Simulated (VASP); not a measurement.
# Ca (Fm-3m) in VASP: notebook

The runs below take Ca through single point, relaxation of cell and atoms, with PBEsol.

Program: VASP 6.6.1. These are calculated values, not measurements. Logs are shortened: lines on timing, memory, paths and dates and some standing lists are left out, and cuts for length are marked.

**1. The cell of the first run**

It takes space group Fm-3m (No. 225, cubic). The conventional cell has a = 5.455 Å, b = 5.455 Å, c = 5.455 Å, α = 90.00°, β = 90.00°, γ = 90.00°. Within 5.1 Å of Ca (site symmetry m-3m) lie 12 Ca at 3.86 Å.

**2. Single point, PBEsol**

INCAR reads:

```
PREC = Accurate
ENCUT = 520
EDIFF = 1E-6
ISMEAR = -1
SIGMA = 0.05
LREAL = F
LASPH = T
NELM = 100
ALGO = Normal
ISIF = 2
LWAVE = F
LCHARG = F
GGA = PS
NBANDS = 11
```

KPOINTS reads:

```
regular mesh
0
Gamma
  13 13 13
```

POSCAR reads:

```
Ca
1.0
    0.0000000000      2.7273453512      2.7273453512
    2.7273453512      0.0000000000      2.7273453512
    2.7273453512      2.7273453512      0.0000000000
Ca
1
Direct
    0.0000000000      0.0000000000      0.0000000000
```

Potentials or basis: VASP PAW PBE potentials, release 64 (Ca_sv).

Started as:

```
$ cat potpaw_PBE.64/Ca_sv/POTCAR > POTCAR
$ mpirun -np 1 vasp_std > vasp.out
```

OUTCAR:

```text
PREC = Accurate
   ENCUT = 520
   EDIFF = 1E-6
   ISMEAR = -1
   LREAL = F
   LASPH = T
   NELM = 100
   ISIF = 2
   GGA = PS

 ion  position               nearest neighbor table
   1  0.000  0.000  0.000-

  LATTYP: Found a face centered cubic cell.
 ALAT       =     5.4546907024

  Lattice vectors:

 A1 = (   0.0000000000,   2.7273453512,   2.7273453512)
 A2 = (   2.7273453512,   0.0000000000,   2.7273453512)
 A3 = (   2.7273453512,   2.7273453512,   0.0000000000)

Analysis of symmetry for initial positions (statically):
=====================================================================
 Subroutine PRICEL returns:
 Original cell was already a primitive cell.

 Routine SETGRP: Setting up the symmetry group for a
 face centered cubic supercell.

 Subroutine GETGRP returns: Found 48 space group operations
 (whereof 48 operations were pure point group operations)
 out of a pool of 48 trial point group operations.

The static configuration has the point symmetry O_h .

Analysis of symmetry for dynamics (positions and initial velocities):
=====================================================================
 Subroutine PRICEL returns:
 Original cell was already a primitive cell.

 Routine SETGRP: Setting up the symmetry group for a
 face centered cubic supercell.

 Subroutine GETGRP returns: Found 48 space group operations
 (whereof 48 operations were pure point group operations)
 out of a pool of 48 trial point group operations.

The dynamic configuration has the point symmetry O_h .

 Subroutine INISYM returns: Found 48 space group operations
 (whereof 48 operations are pure point group operations),
 and found     1 'primitive' translations

----------------------------------------------------------------------------------------

                                     Primitive cell

  volume of cell :      40.5742

  direct lattice vectors                    reciprocal lattice vectors
     0.000000000  2.727345351  2.727345351    -0.183328452  0.183328452  0.183328452
     2.727345351  0.000000000  2.727345351     0.183328452 -0.183328452  0.183328452
     2.727345351  2.727345351  0.000000000     0.183328452  0.183328452 -0.183328452

  length of vectors
     3.857048785  3.857048785  3.857048785     0.317534193  0.317534193  0.317534193

  position of ions in fractional coordinates (direct lattice)
     0.000000000  0.000000000  0.000000000

  ion indices of the primitive-cell ions
   primitive index   ion index
                 1           1

----------------------------------------------------------------------------------------

 KPOINTS: regular mesh

Automatic generation of k-mesh.
 Grid dimensions read from file:
 generate k-points for:   13   13   13

 Generating k-lattice:

  Cartesian coordinates                     Fractional coordinates (reciprocal lattice)
    -0.014102189  0.014102189  0.014102189     0.076923077  0.000000000  0.000000000
     0.014102189 -0.014102189  0.014102189     0.000000000  0.076923077  0.000000000
     0.014102189  0.014102189 -0.014102189     0.000000000  0.000000000  0.076923077

  Length of vectors
     0.024425707  0.024425707  0.024425707

  Shift w.r.t. Gamma in fractional coordinates (k-lattice)
     0.000000000  0.000000000  0.000000000

 Subroutine IBZKPT returns following result:
 ===========================================

 Found     84 irreducible k-points:

 Following reciprocal coordinates:
            Coordinates               Weight
  0.000000  0.000000  0.000000      1.000000
  0.076923  0.000000  0.000000      8.000000
  0.153846  0.000000  0.000000      8.000000
  0.230769  0.000000  0.000000      8.000000
  0.307692  0.000000  0.000000      8.000000
  0.384615  0.000000  0.000000      8.000000
[... 16 lines left out ...]
  0.384615  0.153846  0.000000     24.000000
  0.461538  0.153846  0.000000     24.000000
 [... further k-points ...]
   k-points           NKPTS =     84   k-points in BZ     NKDIM =     84   number of bands    NBANDS=     11
   number of dos      NEDOS =    301   number of ions     NIONS =      1
   total plane-waves  NPLWV =  27000
   dimension x,y,z NGX =    30 NGY =   30 NGZ =   30
   dimension x,y,z NGXF=    60 NGYF=   60 NGZF=   60
   ions per type =               1
   NGX,Y,Z   is equivalent  to a cutoff of  12.93, 12.93, 12.93 a.u.
   NGXF,Y,Z  is equivalent  to a cutoff of  25.86, 25.86, 25.86 a.u.
 SYSTEM =  unknown system
   PREC   = accura    normal or accurate (medium, high low for compatibility)
   ISTART =      0    job   : 0-new  1-cont  2-samecut
   ICHARG =      2    charge: 1-file 2-atom 10-const
   ISPIN  =      1    spin polarized calculation?
   LNONCOLLINEAR =      F non collinear calculations
   LSORBIT =      F    spin-orbit coupling
   LASPH  =      T    aspherical Exc in radial PAW
   ENCUT  =  520.0 eV  38.22 Ry    6.18 a.u.   7.17  7.17  7.17*2*pi/ulx,y,z
   NELM   =    100;   NELMIN=  2; NELMDL= -5     # of ELM steps
   EDIFF  = 0.1E-05   stopping-criterion for ELM
   LREAL  =      F    real-space projection
[... 7 lines left out ...]
   TEBEG  =    0.0;   TEEND  =   0.0 temperature during run
   PSTRESS=    0.0 pullay stress
   NELECT =      10.0000    total number of electrons
   NUPDOWN=      -1.0000    fix difference up-down
   EMIN   =  10.00;   EMAX   =-10.00  energy-range for DOS
   EFERMI =   0.00;   METHOD = LEGACY
   ISMEAR =    -1;   SIGMA  =   0.05  broadening in eV -4-tet -1-fermi 0-gaus
   EFERMI_NEDOS =   21; number of points for ismear=-14 and -15
   IALGO  =     38    algorithm
   IMIX   =      4    mixing-type and parameters
     AMIX     =   0.40;   BMIX     =  1.00
     AMIX_MAG =   1.60;   BMIX_MAG =  1.00
  volume/ion in A,a.u.               =      40.57       273.81
  Fermi-wavevector in a.u.,A,eV,Ry     =   1.026419  1.939651 14.334228  1.053536
  Thomas-Fermi vector in A             =   2.160311
   LORBIT       =      0    0 simple, 1 ext, 2 COOP (PROOUT), +10 PAW based schemes
   GGA     = PS    functional components
   LHFCALC =     F    Hartree Fock is set to
   AEXX    =    0.0000 exact exchange contribution
   IVDW    =     0    specifies the selected vdW correction
   LEPSILON=     F    determine dielectric tensor
   LRPA    =     F    only Hartree local field effects (RPA)
 non-spin polarized calculation
  energy-cutoff  :      520.00
  volume of cell :       40.57
 maximum number of plane-waves:      1109
 NGX is ok and might be reduce to    30

 number of electron      10.0000002 magnetization

 Free energy of the ion-electron system (eV)
  ---------------------------------------------------
  ext. energy  EPLUGINS =         0.00000000
  ---------------------------------------------------
  free energy    TOTEN  =        -2.13898954 eV

  energy without entropy =       -2.12723078  energy(sigma->0) =       -2.13311016

 E-fermi :   2.0477     XC(G=0):  -7.9360

 val. band max:        2.0139480812   @ k =  -0.3077   0.3846   0.0769
 cond. band min:       2.0483087182   @ k =   0.4615   0.0000   0.0000
 fundamental gap:      0.0343606369
 Fermi energy:         2.0476867924

 k-point     1 :       0.0000    0.0000    0.0000
  band No.  band energies     occupation
      1     -39.7051      2.00000
      2     -20.6916      2.00000
      3     -20.6916      2.00000
      4     -20.6916      2.00000
      5      -2.0579      2.00000
      6       4.4235      0.00000
      7       4.4235      0.00000
      8       4.4235      0.00000
      9       5.5536      0.00000
     10       5.5536      0.00000
     11      11.3448      0.00000

 k-point     2 :       0.0769    0.0000    0.0000
  band No.  band energies     occupation
      1     -39.7042      2.00000
      2     -20.7012      2.00000
      3     -20.6929      2.00000
      4     -20.6929      2.00000
      5      -1.9530      2.00000
      6       4.3089      0.00000
      7       4.4642      0.00000
      8       4.4642      0.00000
      9       5.5177      0.00000
     10       5.5177      0.00000
     11      11.4807      0.00000

 k-point     3 :       0.1538    0.0000    0.0000
  band No.  band energies     occupation
      1     -39.7015      2.00000
      2     -20.7273      2.00000
      3     -20.6965      2.00000
      4     -20.6965      2.00000
      5      -1.6448      2.00000
      6       4.0054      0.00000
      7       4.5514      0.00000
      8       4.5514      0.00000
      9       5.4604      0.00000
     10       5.4604      0.00000
     11      11.2217      0.00000

 k-point     4 :       0.2308    0.0000    0.0000
  band No.  band energies     occupation
      1     -39.6978      2.00000
      2     -20.7640      2.00000
      3     -20.7015      2.00000
      4     -20.7015      2.00000
      5      -1.1533      2.00000
      6       3.5893      0.00000
      7       4.5783      0.00000
      8       4.5783      0.00000
      9       5.5183      0.00000
     10       5.5183      0.00000
     11      10.0002      0.00000

 k-point     5 :       0.3077    0.0000    0.0000
  band No.  band energies     occupation
      1     -39.6938      2.00000
      2     -20.8026      2.00000
      3     -20.7068      2.00000
      4     -20.7068      2.00000
      5      -0.5147      2.00000
      6       3.1113      0.00000
      7       4.4941      0.00000
      8       4.4941      0.00000
      9       5.7531      0.00000
     10       5.7531      0.00000
     11       8.8846      0.00000
[... 211 lines left out ...]
 k-point    21 :       0.2308    0.1538    0.0000
  band No.  band energies     occupation
      1     -39.6975      2.00000
      2     -20.7500      2.00000
      3     -20.7107      2.00000
      4     -20.7094      2.00000
      5      -1.1488      2.00000
      6       3.6482      0.00000
      7       4.5884      0.00000
      8       4.7592      0.00000
      9       4.9791      0.00000
     10       5.7761      0.00000
     11      11.0554      0.00000

 k-point    22 :       0.3077    0.1538    0.0000
  band No.  band energies     occupation
      1     -39.6940      2.00000
      2     -20.7815      2.00000
      3     -20.7166      2.00000
      4     -20.7156      2.00000
      5      -0.6202      2.00000
      6       3.3187      0.00000
      7       4.2914      0.00000
      8       4.7821      0.00000
      9       5.2883      0.00000
     10       5.9369      0.00000
     11       9.7485      0.00000

 k-point    23 :       0.3846    0.1538    0.0000
  band No.  band energies     occupation
      1     -39.6905      2.00000
      2     -20.8117      2.00000
      3     -20.7235      2.00000
      4     -20.7208      2.00000
      5       0.0373      2.00000
      6       2.9197      0.00000
      7       4.0565      0.00000
      8       4.7115      0.00000
      9       5.6907      0.00000
     10       6.1601      0.00000
     11       8.5665      0.00000

 k-point    24 :       0.4615    0.1538    0.0000
  band No.  band energies     occupation
      1     -39.6879      2.00000
      2     -20.8336      2.00000
      3     -20.7315      2.00000
      4     -20.7223      2.00000
      5       0.7592      2.00000
      6       2.4362      0.00084
      7       3.9296      0.00000
      8       4.6182      0.00000
      9       6.1123      0.00000
     10       6.3039      0.00000
     11       7.6823      0.00000

 [... further k-points ...]
[... 5 lines left out ...]
  --------------------------------------------------------------------------------------
  -------------------------------------------------------------------------------------
  Total       -0.0008880     -0.0008880     -0.0008880      0.0000000      0.0000000      0.0000000
  in kB       -0.0350658     -0.0350658     -0.0350658      0.0000000      0.0000000      0.0000000
  external PRESSURE =      -0.0350658 kB  Pullay stress =       0.0000000 kB

 VOLUME and BASIS-vectors are now :
 -----------------------------------------------------------------------------
  energy-cutoff  :      520.00
  volume of cell :       40.57
      direct lattice vectors                 reciprocal lattice vectors
     0.000000000  2.727345351  2.727345351    -0.183328452  0.183328452  0.183328452
     2.727345351  0.000000000  2.727345351     0.183328452 -0.183328452  0.183328452
     2.727345351  2.727345351  0.000000000     0.183328452  0.183328452 -0.183328452

 POSITION                                       TOTAL-FORCE (eV/Angst)
 -----------------------------------------------------------------------------------
      0.00000      0.00000      0.00000         0.000000     -0.000000      0.000000
 -----------------------------------------------------------------------------------
    total drift:                               -0.000000     -0.000000     -0.000000

  FREE ENERGIE OF THE ION-ELECTRON SYSTEM (eV)
  ---------------------------------------------------
  free  energy   TOTEN  =        -2.1389895427 eV

  energy  without entropy=       -2.1272307765  energy(sigma->0) =       -2.13311016
```

Run time: 14 s. Hardware: 1 thread of AMD EPYC 9R45 (Zen 5), shared host; peak memory 0.16 GiB.

Results:

```
Free energy            : -2.1390 eV
Pressure               : 0.0 GPa
Band gap on the k mesh : zero (bands 5 and 6 overlap by 0.20 eV)
```

Caveat: the PAW data sets were made with another functional, which shifts forces and pressure a little.

**3. Relaxation of cell and atoms, PBEsol**

This run uses another cell than the first one, of 43.63 Å³/atom.

INCAR reads:

```
  PREC = Accurate
  ENCUT = 600
  EDIFF = 1E-6
  ISMEAR = -1
  SIGMA = 0.05
  LREAL = F
  LASPH = T
  NELM = 60
  ALGO = Normal
  ISIF = 3
  LWAVE = F
  LCHARG = F
  GGA = PS
  IBRION = 2
  NSW = 80
  EDIFFG = -0.02
```

KPOINTS reads:

```
Automatic mesh
0
Gamma
  13 13 13
```

POSCAR reads:

```
Ca
1.0
    0.0000000000      2.7942000000      2.7942000000
    2.7942000000      0.0000000000      2.7942000000
    2.7942000000      2.7942000000      0.0000000000
Ca
1
Direct
    0.0000000000      0.0000000000      0.0000000000
```

Potentials or basis: VASP PAW PBE potentials, release 64 (Ca_sv).

Started as:

```
$ cat potpaw_PBE.64/Ca_sv/POTCAR > POTCAR
$ mpirun -np 1 vasp_std > vasp.out
```

OUTCAR:

```text
PREC = Accurate
   ENCUT = 600
   EDIFF = 1E-6
   ISMEAR = -1
   LREAL = F
   LASPH = T
   NELM = 60
   ISIF = 3
   GGA = PS
   IBRION = 2
   NSW = 80
   EDIFFG = -0.02

 ion  position               nearest neighbor table
   1  0.000  0.000  0.000-

  LATTYP: Found a face centered cubic cell.
 ALAT       =     5.5884000000

  Lattice vectors:

 A1 = (   0.0000000000,   2.7942000000,   2.7942000000)
 A2 = (   2.7942000000,   0.0000000000,   2.7942000000)
 A3 = (   2.7942000000,   2.7942000000,   0.0000000000)

Analysis of symmetry for initial positions (statically):
=====================================================================
 Subroutine PRICEL returns:
 Original cell was already a primitive cell.

 Routine SETGRP: Setting up the symmetry group for a
 face centered cubic supercell.

 Subroutine GETGRP returns: Found 48 space group operations
 (whereof 48 operations were pure point group operations)
 out of a pool of 48 trial point group operations.

The static configuration has the point symmetry O_h .

Analysis of symmetry for dynamics (positions and initial velocities):
=====================================================================
 Subroutine PRICEL returns:
[... 163 lines left out ...]
  Total       -0.3139473     -0.3139473     -0.3139473      0.0000000     -0.0000000      0.0000000
  in kB      -11.5282904    -11.5282904    -11.5282904      0.0000000     -0.0000000      0.0000000
  external PRESSURE =     -11.5282904 kB  Pullay stress =       0.0000000 kB
[... 57 lines left out ...]
--------------------------------------- Ionic step        3  -------------------------------------------

 number of electron      10.0000000 magnetization

 Free energy of the ion-electron system (eV)
  ---------------------------------------------------
  ext. energy  EPLUGINS =         0.00000000
  ---------------------------------------------------
  free energy    TOTEN  =        -2.13930035 eV

  energy without entropy =       -2.12754156  energy(sigma->0) =       -2.13342095

 E-fermi :   2.0442     XC(G=0):  -7.9335

 val. band max:        2.0105726568   @ k =  -0.3077   0.3846   0.0769
 cond. band min:       2.0443020607   @ k =   0.4615   0.0000   0.0000
 fundamental gap:      0.0337294039
 Fermi energy:         2.0442114583

 k-point     1 :       0.0000    0.0000    0.0000
  band No.  band energies     occupation
      1     -39.7103      2.00000
      2     -20.6972      2.00000
      3     -20.6972      2.00000
      4     -20.6972      2.00000
      5      -2.0597      2.00000
      6       4.4189      0.00000
      7       4.4189      0.00000
      8       4.4189      0.00000
      9       5.5480      0.00000
[... 265 lines left out ...]
 k-point    24 :       0.4615    0.1538    0.0000
  band No.  band energies     occupation
      1     -39.6931      2.00000
      2     -20.8387      2.00000
      3     -20.7369      2.00000
      4     -20.7278      2.00000
      5       0.7559      2.00000
      6       2.4325      0.00085
      7       3.9255      0.00000
      8       4.6134      0.00000
      9       6.1061      0.00000

 [... further k-points ...]
[... 5 lines left out ...]
  --------------------------------------------------------------------------------------
  -------------------------------------------------------------------------------------
  Total        0.0050742      0.0050742      0.0050742      0.0000000      0.0000000      0.0000000
  in kB        0.2002033      0.2002033      0.2002033      0.0000000      0.0000000      0.0000000
  external PRESSURE =       0.2002033 kB  Pullay stress =       0.0000000 kB
[... 16 lines left out ...]
  FREE ENERGIE OF THE ION-ELECTRON SYSTEM (eV)
  ---------------------------------------------------
  free  energy   TOTEN  =        -2.1393003526 eV

  energy  without entropy=       -2.1275415568  energy(sigma->0) =       -2.13342095

 reached required accuracy - stopping structural energy minimisation
```

OSZICAR:

```text
N       E                     dE             d eps       ncg     rms          rms(c)
DAV:   1     0.678129859551E+02    0.67813E+02   -0.53712E+03  1512   0.110E+03
DAV:   2    -0.711456613496E+00   -0.68524E+02   -0.68193E+02  1552   0.238E+02
[... 24 lines left out ...]
DAV:   4    -0.213814682286E+01   -0.46841E-03   -0.60549E-03  1711   0.921E-01    0.118E-01
DAV:   5    -0.213922342405E+01   -0.10766E-02   -0.17306E-03  2337   0.223E-01    0.544E-02
DAV:   6    -0.213930708931E+01   -0.83665E-04   -0.16404E-04  2558   0.911E-02    0.157E-02
DAV:   7    -0.213929118148E+01    0.15908E-04   -0.31886E-05  1726   0.697E-02    0.245E-02
DAV:   8    -0.213930031447E+01   -0.91330E-05   -0.37298E-05  2366   0.566E-02    0.132E-03
DAV:   9    -0.213930035259E+01   -0.38122E-07   -0.14948E-07   841   0.388E-03
   3 F= -.21393004E+01 E0= -.21334210E+01  d E =-.110952E-01
```

Wall time 38 s (1 thread of AMD EPYC 9R45 (Zen 5), shared host); peak memory 0.19 GiB.

Results:

- Free energy: -2.1393 eV
- Relaxed volume: 40.61 Å³/atom
- Relaxed cell: a = 3.858 Å, b = 3.858 Å, c = 3.858 Å, α = 60.00°, β = 60.00°, γ = 60.00°
- Space group after relaxing (to 0.1 Å): Fm-3m (No. 225)
- Energy gained by relaxing: 11.1 meV/atom
- Ionic steps: 3
- Pressure after relaxing: 0.0 GPa
- Band gap on the k mesh: zero (bands 5 and 6 overlap by 0.20 eV)

Step by step:
```
step  energy change (eV)  largest force (eV/Å)  pressure (GPa)  volume (Å³)
   1              0.0000                0.0000           -1.15        43.63
   2             -0.0097                0.0000           -0.43        41.68
   3             -0.0111                0.0000            0.02        40.61
```

Final structure:
```xyz
1
Lattice="0.0000 2.7281 2.7281 2.7281 0.0000 2.7281 2.7281 2.7281 0.0000" Properties=species:S:1:pos:R:3 pbc="T T T"
Ca    0.0000    0.0000    0.0000
```

Caveat: the PAW data sets were made with another functional, which shifts forces and pressure a little.

The gap in the log of VASP goes by the Fermi energy; the results here count the filled bands.